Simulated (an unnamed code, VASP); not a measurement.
# Mn: VASP beside the unnamed code

```
CELL_PARAMETERS angstrom
4.63046 0.00000 0.00000
-2.31523 4.01009 0.00000
0.00000 0.00000 2.79706
ATOMIC_POSITIONS crystal
Mn 0.00000 0.00000 0.00000
Mn 0.33333 0.66667 0.50000
Mn 0.66667 0.33333 0.50000
```

Alike in both runs: task single point; functional r2SCAN; k mesh 9 × 9 × 13; occupations fermi-dirac, width 0.05 eV; collinear spin.

|  | VASP | unnamed code |
| --- | --- | --- |
| version | VASP 6.6.1 | unnamed code |
| potentials or method | VASP PAW PBE potentials, release 64 (Mn_pv) | plane waves (500 eV) with PAW, scalar-relativistic |
| plane-wave cutoff (eV) | 520 | 500 |
| valence electrons in the cell | 39 | 45 |

|  | VASP | unnamed code | unnamed code less VASP |
| --- | --- | --- | --- |
| pressure (GPa) | -6.3 | -6.4 | -0.14 |
| net moment per atom (μB) | 3.96 | 3.95 | -0.002 |
| size of the moment on the site where the two differ most (μB) | 3.92 | 3.95 | +0.032 |

VASP's potentials were made for PBE, not for r2SCAN. Site moments also hang on the region over which each program counts them. VASP's potentials hold 39 valence electrons a cell and the unnamed code's 45, so a difference there can come from the potentials and not from the codes. The unnamed code's warnings: stability check not made.

Time and hardware:

- unnamed code: 86 s of wall time on 1 thread of an Intel Xeon Platinum 8259CL (Skylake/Cascade Lake), started by `dft run input.yaml --threads 1 --pin off --max-ram 3584MiB --backend cpu --events-out ev --progress --plain --runs-dir out`.

Each time is that of a single run on a shared host, so it is rough. A time includes anything else that the run computed. The unnamed code was a development build.
